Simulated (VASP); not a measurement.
The system is O.

```
O
1.0
     0.00000    1.58639    1.58639
     1.58639    0.00000    1.58639
     1.58639    1.58639    0.00000
O
1
Direct
  0.00000 0.00000 0.00000
```

Base run:

* Program: VASP 6.6.1
* Functional: LDA
* Potentials or basis: VASP PAW LDA potentials, release 64 (O)
* Cutoff: 600 eV
* k mesh: 16 × 16 × 16
* Occupations: fermi-dirac, width 0.03 eV
* Spin: no spin polarisation

Its results: band gap on the k mesh zero (bands 3 and 4 overlap by 3.42 eV); pressure -16.6 GPa.

Task: After a change of settings the same cell gave: band gap on the k mesh zero (bands 3 and 4 overlap by 3.42 eV); pressure -15.4 GPa. Which change was it?
A. functional from LDA to r2SCAN; potentials or basis from VASP PAW LDA potentials, release 64 (O) to VASP PAW PBE potentials, release 64 (O); cutoff from 600 eV to 660 eV
B. occupations from fermi-dirac, width 0.03 eV to tetrahedron
C. functional from LDA to PBEsol; potentials or basis from VASP PAW LDA potentials, release 64 (O) to VASP PAW PBE potentials, release 64 (O)
D. functional from LDA to PBE; potentials or basis from VASP PAW LDA potentials, release 64 (O) to VASP PAW PBE potentials, release 64 (O)

Result: B.

Caveats: the cell stands under tension; tetrahedron occupations give inexact forces and stress in metals (at least some runs).

Run times: 6 timed runs behind this needed 3.8 to 23 s of wall time each (median 4.2 s), on one MPI rank of Intel Xeon 6975P-C (Granite Rapids). For example: LDA single point (2 runs), 3.8 to 3.9 s each; PBE single point, 4.1 s; PBEsol single point, 4.5 s; r2SCAN single point, 23 s. Launch command: `mpirun -np 1 vasp_std > vasp.out`. Each time covers all that its run computed. The hosts were shared, so the times are rough.
